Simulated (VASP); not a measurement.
# MoS2 in VASP: single point with r2SCAN+rVV10

Aim: the single point of MoS2 with r2SCAN+rVV10.

Program: VASP 6.6.1. These are calculated values, not measurements. Logs are shortened: lines on timing, memory, paths and dates and some standing lists are left out, and cuts for length are marked.

### 1 The cell of the first run

The cell holds a slab with vacuum, 3 atoms: a = 3.234 Å, b = 3.234 Å, c = 25.920 Å, α = 90.00°, β = 90.00°, γ = 120.00°.

### 2 Single point, r2SCAN+rVV10

Contents of POSCAR:

```
MoS2
1.0
    3.2341235177      0.0000000000      0.0000000000
   -1.6170617589      2.8008331253      0.0000000000
    0.0000000000      0.0000000000     25.9200000000
S Mo
2 1
Direct
    0.6666666667      0.3333333333      0.2976215771
    0.6666666667      0.3333333333      0.4161842242
    0.3333333333      0.6666666667      0.3569068147
```

Contents of INCAR.step1:

```
SYSTEM = MoS2
ALGO = Normal ; DIPOL = 0.5 0.5 0.357
EDIFF = 1E-5 ; ENCUT = 440
GGA = PE ; GGA_COMPAT = .FALSE.
IDIPOL = 3 ; ISMEAR = 0
LASPH = .TRUE. ; LCHARG = .FALSE.
LDIPOL = .TRUE. ; LREAL = .FALSE.
LWAVE = .TRUE. ; NBANDS = 20
NELM = 120 ; NELMDL = -8
PREC = Accurate ; SIGMA = 0.04
```

Contents of INCAR.step2:

```
SYSTEM = MoS2
ALGO = Normal ; BPARAM = 11.95
CPARAM = 0.0093 ; DIPOL = 0.5 0.5 0.357
EDIFF = 1E-6 ; ENCUT = 440
GGA_COMPAT = .FALSE. ; IDIPOL = 3
ISIF = 2 ; ISMEAR = 0
ISTART = 1 ; IVDW_NL = 2
LASPH = .TRUE. ; LCHARG = .FALSE.
LDIPOL = .TRUE. ; LMIXTAU = .TRUE.
LREAL = .FALSE. ; LUSE_VDW = .TRUE.
LWAVE = .FALSE. ; METAGGA = R2SCAN
NBANDS = 20 ; NELM = 120
PREC = Accurate ; SIGMA = 0.04
```

Contents of KPOINTS:

```
k-points
0
G
  12 12 1
  0 0 0
```

Potentials or basis: VASP PAW PBE potentials, release 64 (S, Mo_sv).

Command:

```console
> cat potpaw_PBE.64/S/POTCAR potpaw_PBE.64/Mo_sv/POTCAR > POTCAR
> cp INCAR.step1 INCAR
> mpirun -np 1 vasp_std > vasp.out
> cp INCAR.step2 INCAR
> mpirun -np 1 vasp_std > vasp.out
```

OUTCAR:

```text
SYSTEM = MoS2
   BPARAM = 11.95
   EDIFF = 1E-6
   ENCUT = 440
   ISIF = 2
   ISMEAR = 0
   ISTART = 1
   IVDW_NL = 2
   LASPH = .TRUE.
   LREAL = .FALSE.
   METAGGA = R2SCAN
   NELM = 120
   PREC = Accurate

 ion  position               nearest neighbor table
   1  0.667  0.333  0.298-   3 2.42   3 2.42   3 2.42
   2  0.667  0.333  0.416-   3 2.42   3 2.42   3 2.42
   3  0.333  0.667  0.357-   2 2.42   2 2.42   2 2.42   1 2.42   1 2.42   1 2.42

  LATTYP: Found a hexagonal cell.
 ALAT       =     3.2341235177
 C/A-ratio  =     8.0145361976

  Lattice vectors:

 A1 = (   3.2341235177,   0.0000000000,   0.0000000000)
 A2 = (  -1.6170617589,   2.8008331253,   0.0000000000)
 A3 = (   0.0000000000,   0.0000000000,  25.9200000000)

Analysis of symmetry for initial positions (statically):
=====================================================================
 Subroutine PRICEL returns:
 Original cell was already a primitive cell.

 Routine SETGRP: Setting up the symmetry group for a
 hexagonal supercell.

 Subroutine GETGRP returns: Found 12 space group operations
 (whereof  6 operations were pure point group operations)
 out of a pool of 24 trial point group operations.

The static configuration has the point symmetry C_3v.
 The point group associated with its full space group is D_3h.

Analysis of symmetry for dynamics (positions and initial velocities):
=====================================================================
 Subroutine PRICEL returns:
 Original cell was already a primitive cell.

 Routine SETGRP: Setting up the symmetry group for a
 hexagonal supercell.

 Subroutine GETGRP returns: Found 12 space group operations
 (whereof  6 operations were pure point group operations)
 out of a pool of 24 trial point group operations.

The dynamic configuration has the point symmetry C_3v.
 The point group associated with its full space group is D_3h.

 Subroutine INISYM returns: Found 12 space group operations
 (whereof  6 operations are pure point group operations),
 and found     1 'primitive' translations

----------------------------------------------------------------------------------------

                                     Primitive cell

  volume of cell :     234.7896

  direct lattice vectors                    reciprocal lattice vectors
     3.234123518  0.000000000  0.000000000     0.309202785  0.178518311  0.000000000
    -1.617061759  2.800833125  0.000000000     0.000000000  0.357036623  0.000000000
     0.000000000  0.000000000 25.920000000     0.000000000  0.000000000  0.038580247

  length of vectors
     3.234123518  3.234123518 25.920000000     0.357036623  0.357036623  0.038580247

  position of ions in fractional coordinates (direct lattice)
     0.666666667  0.333333333  0.297621577
     0.666666667  0.333333333  0.416184224
     0.333333333  0.666666667  0.356906815

  ion indices of the primitive-cell ions
   primitive index   ion index
                 1           1
                 2           2
                 3           3

----------------------------------------------------------------------------------------

 KPOINTS: k-points

Automatic generation of k-mesh.
 Grid dimensions read from file:
 generate k-points for:   12   12    1

 Generating k-lattice:

  Cartesian coordinates                     Fractional coordinates (reciprocal lattice)
     0.025766899  0.014876526  0.000000000     0.083333333  0.000000000  0.000000000
     0.000000000  0.029753052  0.000000000     0.000000000  0.083333333  0.000000000
     0.000000000  0.000000000  0.038580247     0.000000000  0.000000000  1.000000000

  Length of vectors
     0.029753052  0.029753052  0.038580247

  Shift w.r.t. Gamma in fractional coordinates (k-lattice)
     0.000000000  0.000000000  0.000000000

 Subroutine IBZKPT returns following result:
 ===========================================

 Found     19 irreducible k-points:

 Following reciprocal coordinates:
            Coordinates               Weight
  0.000000  0.000000  0.000000      1.000000
  0.083333  0.000000  0.000000      6.000000
  0.166667 -0.000000  0.000000      6.000000
  0.250000 -0.000000  0.000000      6.000000
  0.333333  0.000000  0.000000      6.000000
  0.416667 -0.000000  0.000000      6.000000
[... 11 lines left out ...]
  0.333333  0.250000  0.000000     12.000000
  0.333333  0.333333  0.000000      2.000000
   k-points           NKPTS =     19   k-points in BZ     NKDIM =     19   number of bands    NBANDS=     20
   number of dos      NEDOS =    301   number of ions     NIONS =      3
   total plane-waves  NPLWV = 103680
   dimension x,y,z NGX =    24 NGY =   24 NGZ =  180
   dimension x,y,z NGXF=    48 NGYF=   48 NGZF=  360
   ions per type =               2   1
   NGX,Y,Z   is equivalent  to a cutoff of  12.34, 12.34, 11.54 a.u.
   NGXF,Y,Z  is equivalent  to a cutoff of  24.67, 24.67, 23.09 a.u.
 SYSTEM =  MoS2
   PREC   = accura    normal or accurate (medium, high low for compatibility)
   ISTART =      1    job   : 0-new  1-cont  2-samecut
   ICHARG =      0    charge: 1-file 2-atom 10-const
   ISPIN  =      1    spin polarized calculation?
   LNONCOLLINEAR =      F non collinear calculations
   LSORBIT =      F    spin-orbit coupling
   LASPH  =      T    aspherical Exc in radial PAW
   ENCUT  =  440.0 eV  32.34 Ry    5.69 a.u.   5.53  5.53 44.33*2*pi/ulx,y,z
   NELM   =    120;   NELMIN=  2; NELMDL=  0     # of ELM steps
   EDIFF  = 0.1E-05   stopping-criterion for ELM
   LREAL  =      F    real-space projection
   EDIFFG = 0.1E-04   stopping-criterion for IOM
   NSW    =      0    number of steps for IOM
   IBRION =     -1    ionic relax: 0-MD 1-quasi-New 2-CG
   NFREE  =      0    steps in history (QN), initial steepest desc. (CG)
   ISIF   =      2    stress and relaxation
   ISYM   =      2    0-nonsym 1-usesym 2-fastsym
   POTIM  = 0.5000    time-step for ionic-motion
   TEBEG  =    0.0;   TEEND  =   0.0 temperature during run
   PSTRESS=    0.0 pullay stress
   NELECT =      26.0000    total number of electrons
   NUPDOWN=      -1.0000    fix difference up-down
   EMIN   =  10.00;   EMAX   =-10.00  energy-range for DOS
   EFERMI =   0.00;   METHOD = LEGACY
   ISMEAR =     0;   SIGMA  =   0.04  broadening in eV -4-tet -1-fermi 0-gaus
   EFERMI_NEDOS =   21; number of points for ismear=-14 and -15
   IALGO  =     38    algorithm
   IMIX   =      4    mixing-type and parameters
     AMIX     =   0.40;   BMIX     =  1.00
     AMIX_MAG =   1.60;   BMIX_MAG =  1.00
  volume/ion in A,a.u.               =      78.26       528.15
  Fermi-wavevector in a.u.,A,eV,Ry     =   0.786152  1.485611  8.408869  0.618034
  Thomas-Fermi vector in A             =   1.890632
   LORBIT       =      0    0 simple, 1 ext, 2 COOP (PROOUT), +10 PAW based schemes
   METAGGA = R2SCAN    functional components
   LHFCALC =     F    Hartree Fock is set to
   AEXX    =    0.0000 exact exchange contribution
   IVDW_NL    =     2    kernel type
   BPARAM     =11.9500
   IVDW    =     0    specifies the selected vdW correction
   LEPSILON=     F    determine dielectric tensor
   LRPA    =     F    only Hartree local field effects (RPA)
 non-spin polarized calculation
 Gauss-broadening in eV      SIGMA  =   0.04
  energy-cutoff  :      440.00
  volume of cell :      234.79
 maximum number of plane-waves:      4999
 NGX is ok and might be reduce to    24
   NGX = 11   NGY = 11   NGZ = 89

 number of electron      26.0000001 magnetization

 dipolmoment           0.000000      0.000000      0.001384 electrons x Angstroem

 Free energy of the ion-electron system (eV)
  ---------------------------------------------------
  ext. energy  EPLUGINS =         0.00000000
  ---------------------------------------------------
  free energy    TOTEN  =       -44.31706340 eV

  energy without entropy =      -44.31706340  energy(sigma->0) =      -44.31706340

 E-fermi :  -2.7484     XC(G=0):  -2.9287

 val. band max:       -3.0486605392   @ k =   0.0000   0.0000   0.0000
 cond. band min:      -1.7293752261   @ k =   0.3333   0.3333   0.0000
 fundamental gap:      1.3192853130
 Fermi energy:        -2.7483897567

 k-point     1 :       0.0000    0.0000    0.0000
  band No.  band energies     occupation
      1     -66.1153      2.00000
      2     -39.4958      2.00000
      3     -39.3456      2.00000
      4     -39.3456      2.00000
      5     -17.9207      2.00000
      6     -16.4914      2.00000
[... 12 lines left out ...]
     19       2.9380      0.00000
     20       3.1466      0.00000

 k-point     2 :       0.0833    0.0000    0.0000
  band No.  band energies     occupation
      1     -66.1131      2.00000
      2     -39.4911      2.00000
      3     -39.3690      2.00000
      4     -39.3509      2.00000
      5     -17.8207      2.00000
      6     -16.4543      2.00000
[... 12 lines left out ...]
     19       3.0703      0.00000
     20       3.3536      0.00000

 k-point     3 :       0.1667   -0.0000    0.0000
  band No.  band energies     occupation
      1     -66.1069      2.00000
      2     -39.4783      2.00000
      3     -39.4326      2.00000
      4     -39.3654      2.00000
      5     -17.5373      2.00000
      6     -16.3493      2.00000
[... 12 lines left out ...]
     19       3.4584      0.00000
     20       3.7760      0.00000

 k-point     4 :       0.2500   -0.0000    0.0000
  band No.  band energies     occupation
      1     -66.0985      2.00000
      2     -39.5185      2.00000
      3     -39.4609      2.00000
      4     -39.3852      2.00000
      5     -17.1213      2.00000
      6     -16.1965      2.00000
[... 314 lines left out ...]
 k-point    18 :       0.3333    0.2500    0.0000
  band No.  band energies     occupation
      1     -66.0785      2.00000
      2     -39.6289      2.00000
      3     -39.5229      2.00000
      4     -39.4193      2.00000
      5     -15.9606      2.00000
      6     -15.7462      2.00000
[... 12 lines left out ...]
     19       5.3941      0.00000
     20       6.6099      0.00000

 k-point    19 :       0.3333    0.3333    0.0000
  band No.  band energies     occupation
      1     -66.0774      2.00000
      2     -39.6047      2.00000
      3     -39.5615      2.00000
      4     -39.4169      2.00000
      5     -15.8888      2.00000
      6     -15.7119      2.00000
[... 12 lines left out ...]
     19       4.9074      0.00000
     20       6.9231      0.00000

------------------------ aborting loop because EDIFF is reached ----------------------------------------

 vacuum level on the upper side and lower side of the slab       (xc-potential included)         0.050         0.021

  FORCE on cell =-STRESS in cart. coord.  units (eV):
  Direction    XX          YY          ZZ          XY          YZ          ZX
  --------------------------------------------------------------------------------------
  -------------------------------------------------------------------------------------
  Total       -1.8160726     -1.8160726     -0.0234178      0.0000000      0.0000000      0.0000000
  in kB      -12.3926717    -12.3926717     -0.1598006      0.0000000      0.0000000      0.0000000
  external PRESSURE =      -8.3150480 kB  Pullay stress =       0.0000000 kB

 VOLUME and BASIS-vectors are now :
 -----------------------------------------------------------------------------
  energy-cutoff  :      440.00
  volume of cell :      234.79
      direct lattice vectors                 reciprocal lattice vectors
     3.234123518  0.000000000  0.000000000     0.309202785  0.178518311  0.000000000
    -1.617061759  2.800833125  0.000000000     0.000000000  0.357036623  0.000000000
     0.000000000  0.000000000 25.920000000     0.000000000  0.000000000  0.038580247

 POSITION                                       TOTAL-FORCE (eV/Angst)
 -----------------------------------------------------------------------------------
      1.61706      0.93361      7.71435        -0.000000     -0.000000     -0.010246
      1.61706      0.93361     10.78750        -0.000000     -0.000000      0.010246
     -0.00000      1.86722      9.25102         0.000000      0.000000     -0.000000
 -----------------------------------------------------------------------------------
    total drift:                                0.000000      0.000001      0.201639

  FREE ENERGIE OF THE ION-ELECTRON SYSTEM (eV)
  ---------------------------------------------------
  free  energy   TOTEN  =       -44.3170633991 eV

  energy  without entropy=      -44.3170633991  energy(sigma->0) =      -44.31706340

 vacuum level on the upper side and lower side of the slab         3.006         2.976
```

It took 9.6 min on 1 thread of Intel Xeon 8259CL, shared host; peak memory 0.74 GiB.

Results:

- Free energy: -44.3171 eV
- Largest force: 0.010 eV/Å
- Band gap on the k mesh: 1.32 eV (least direct gap 1.60 eV)

Forces in eV/Å, atoms in the order of the input:
```
S    0.000  0.000 -0.010
S    0.000  0.000  0.010
Mo   0.000  0.000  0.000
```

Caveat: the PAW data sets were made with another functional, which shifts forces and pressure a little.
